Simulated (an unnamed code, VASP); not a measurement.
## Two plane-wave programs on Na2IBr

```
Br I Na
1.0
     2.19624    1.26800    7.16364
    -2.19624    1.26800    7.16364
     0.00000   -2.53600    7.16364
Br I Na
1 1 2
Direct
  0.00000 0.00000 0.00000
  0.50000 0.50000 0.50000
  0.25626 0.25626 0.25626
  0.74374 0.74374 0.74374
```

Alike in both runs: task single point; functional PBE; k mesh 8 × 8 × 8; no spin polarisation.

|  | VASP | unnamed code |
| --- | --- | --- |
| version | VASP 6.6.1 | unnamed code |
| potentials or method | VASP PAW PBE potentials, release 64 (Br, I, Na_pv) | plane waves, PAW |
| plane-wave cutoff (eV) | 520 | 420 |
| occupations | gaussian, width 0.01 eV | fixed |
| valence electrons in the cell | 28 | 42 |

|  | VASP | unnamed code | unnamed code less VASP |
| --- | --- | --- | --- |
| gap on the k mesh at the Fermi level (eV) | 3.33 | 3.33 | +0.003 |
| pressure (GPa) | 0.7 | 0.7 | -0.01 |
| rms of the force components (eV/Å) | 0.003 | 0.004 | +0.0004 |

Atom by atom the forces differ by 0.000 eV/Å (rms over components). VASP's potentials hold 28 valence electrons a cell and the unnamed code's 42, so a difference there can come from the potentials and not from the codes.

Spin-orbit coupling is off throughout.

Run times:

|  | VASP | unnamed code |
| --- | --- | --- |
| wall time | not given | 14 s |
| run on | 1 core | 2 threads |
| processor | Intel Xeon Platinum 8488C (Sapphire Rapids) | Arm Neoverse V2 |
| launch command | `mpirun -np 1 vasp_std > vasp.out` | `dft run input.yaml --threads 2 --pin off --max-ram 2764MiB --backend cpu --events-out ev --progress --plain --runs-dir out` |

Each time is that of a single run on a host shared with other jobs, which can slow it. A time includes anything else that the run computed. The unnamed code was a development build. These times show the scale of the cost.
